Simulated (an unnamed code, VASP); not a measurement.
**One calculation of Pt, two programs**

```
Pt
1.0
     0.00000    1.94743    1.94743
     1.94743    0.00000    1.94743
     1.94743    1.94743    0.00000
Pt
1
Direct
  0.00000 0.00000 0.00000
```

Alike in both runs: task single point; functional LDA; k mesh 14 × 14 × 14; occupations fermi-dirac, width 0.3 eV; no spin polarisation.

```csv
,VASP,unnamed code
version,VASP 6.6.1,unnamed code
potentials or method,"VASP PAW LDA potentials, release 64 (Pt), cutoff 520 eV","plane waves (420 eV) with PAW, scalar-relativistic"
valence electrons in the cell,10,18
```

|  | VASP | unnamed code | unnamed code less VASP |
| --- | --- | --- | --- |
| pressure (GPa) | 2.8 | 2.0 | -0.76 |

LDA's correlation is that of Perdew and Zunger in VASP and of Perdew and Wang (1992) in the unnamed code. VASP's potentials hold 10 valence electrons a cell and the unnamed code's 18, so a difference there can come from the potentials and not from the codes.

Spin-orbit coupling is off throughout.

Run times:

|  | VASP | unnamed code |
| --- | --- | --- |
| wall time | not given | 0.62 s |
| run on | 1 core | 2 threads |
| processor | Intel Xeon 8259CL | Arm Neoverse V2 |
| launch command | `mpirun -np 1 vasp_std > vasp.out` | `dft run input.yaml --threads 2 --pin off --max-ram 5120MiB --backend cpu --events-out ev --progress --plain --runs-dir out` |

Each run was timed once on a host shared with other jobs, which can slow it. A run may also have computed things that aren't shown. The unnamed code was a development build.
